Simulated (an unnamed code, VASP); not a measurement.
# GdN: VASP beside the unnamed code

```
Gd N
1.0
     0.00000    2.49194    2.49194
     2.49194    0.00000    2.49194
     2.49194    2.49194    0.00000
Gd N
1 1
Direct
  0.00000 0.00000 0.00000
  0.50000 0.50000 0.50000
```

Alike in both runs: task single point; functional PBE; k mesh 8 × 8 × 8; occupations gaussian, width 0.05 eV; collinear spin.

|  | VASP | unnamed code |
| --- | --- | --- |
| version | VASP 6.6.1 | unnamed code |
| potentials or method | VASP PAW PBE potentials, release 64 (Gd, N) | scalar-relativistic, plane waves, PAW |
| plane-wave cutoff (eV) | 600 | 420 |
| valence electrons in the cell | 23 | 23 |

VASP gave:

```
gap on the k mesh at the Fermi level (eV)                     : none
pressure (GPa)                                                : -0.2
net moment per atom (μB)                                      : 3.50
size of the moment on the site where the two differ most (μB) : 6.81
```

Task: Which values does the unnamed code return?

Result: gap on the k mesh at the Fermi level (eV): none; pressure (GPa): -0.1; net moment per atom (μB): 3.50; size of the moment on the site where the two differ most (μB): 6.87.

Site moments also hang on the region over which each program counts them. A gap of «none» marks a metal or a gap that the smearing closes.

Neither program's run includes spin-orbit coupling.

Time and hardware:

|  | VASP | unnamed code |
| --- | --- | --- |
| wall time | not given | 2.3 s |
| run on | 1 core | 4 threads |
| processor | virtual AMD Turin | AMD EPYC 7R43 (Zen 3) |
| launch command | `mpirun -np 1 vasp_std > vasp.out` | `dft run input.yaml --threads 4 --pin off --max-ram 10240MiB --backend cpu --events-out ev --progress --plain --runs-dir out` |

Each run was timed once on a host shared with other jobs, which can slow it. A time includes anything else that the run computed. The unnamed code was a development build.
